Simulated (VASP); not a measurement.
Write the native input for VASP 6.6.1 that does the following.

```yaml
Task: relaxation of cell and atoms
Functional: PBEsol
Potentials_or_basis: VASP PAW PBE potentials, release 64 (Ni, O)
Cutoff: 600 eV
k_mesh: 7 × 7 × 7
Occupations: gaussian, width 0.0475 eV
Spin: collinear spin, ferromagnetic start
Starting_moments: "[-1.4, -1.4, 0.0, 0.0] μB"
Hubbard_terms: Ni d U = 6.0 eV
Dipole_correction: no
Further_INCAR_settings: ALGO = Normal; EDIFF = 1e-07; IBRION = 2; EDIFFG = -0.01; NSW = 60; ISIF = 3
```

The structure of NiO lies in POSCAR:

```
NiO
1.0
    4.2398020000      2.1199010000      2.1199010000
    2.1199010000      4.2398020000      2.1199010000
    2.1199010000      2.1199010000      4.2398020000
Ni O
2 2
Direct
    0.0000000000      0.0000000000      0.0000000000
    0.5000000000      0.5000000000      0.5000000000
    0.2500000000      0.2500000000      0.2500000000
    0.7500000000      0.7500000000      0.7500000000
```

One way to write it, as run:

INCAR

```
PREC = Accurate
ENCUT = 600
EDIFF = 1E-7
ISMEAR = 0
SIGMA = 0.0475
LREAL = F
LASPH = T
NELM = 200
ALGO = Normal
ISIF = 3
LWAVE = F
LCHARG = F
ISPIN = 2
MAGMOM = -1.4 -1.4 0 0
LORBIT = 11
LMAXMIX = 4
LDAU = T
LDAUTYPE = 2
LDAUL = 2 -1
LDAUU = 6 0
LDAUJ = 0 0
LDAUPRINT = 1
GGA = PS
IBRION = 2
NSW = 60
EDIFFG = -0.01
GGA_COMPAT = F
NELMIN = 4
```

KPOINTS

```
Automatic mesh
0
Gamma
  7 7 7
```

Potentials or basis: VASP PAW PBE potentials, release 64 (Ni, O).

Command:

```bash
$ cat potpaw_PBE.64/Ni/POTCAR potpaw_PBE.64/O/POTCAR > POTCAR
$ mpirun -np 1 vasp_std > vasp.out
```

Results of the run:

| Item | Value |
| --- | --- |
| Relaxed volume | 8.76 Å³/atom |
| Relaxed cell | a = 5.049 Å, b = 5.049 Å, c = 5.049 Å, α = 33.56°, β = 33.56°, γ = 33.56° |
| Space group after relaxing (to 0.1 Å) | Fm-3m (No. 225) |
| Energy gained by relaxing | 37.8 meV/atom |
| Ionic steps | 3 |
| Pressure after relaxing | 0.0 GPa |
| Band gap on the k mesh | 2.10 eV |
| Net moment | -4.00 μB per cell |
| Site moments | Ni -1.80; O -0.19 μB |
| Valence electrons inside the program's atomic spheres | Ni 9.10; O 5.02 |

Caveat: the PAW data sets were made with another functional, which shifts forces and pressure a little; an odd mesh through Γ misses points on the zone boundary, where band edges can lie.

It took 12 min on 1 thread of Oxide Virtual Turin-like Processor, with other jobs on the host, peak memory 0.32 GiB.
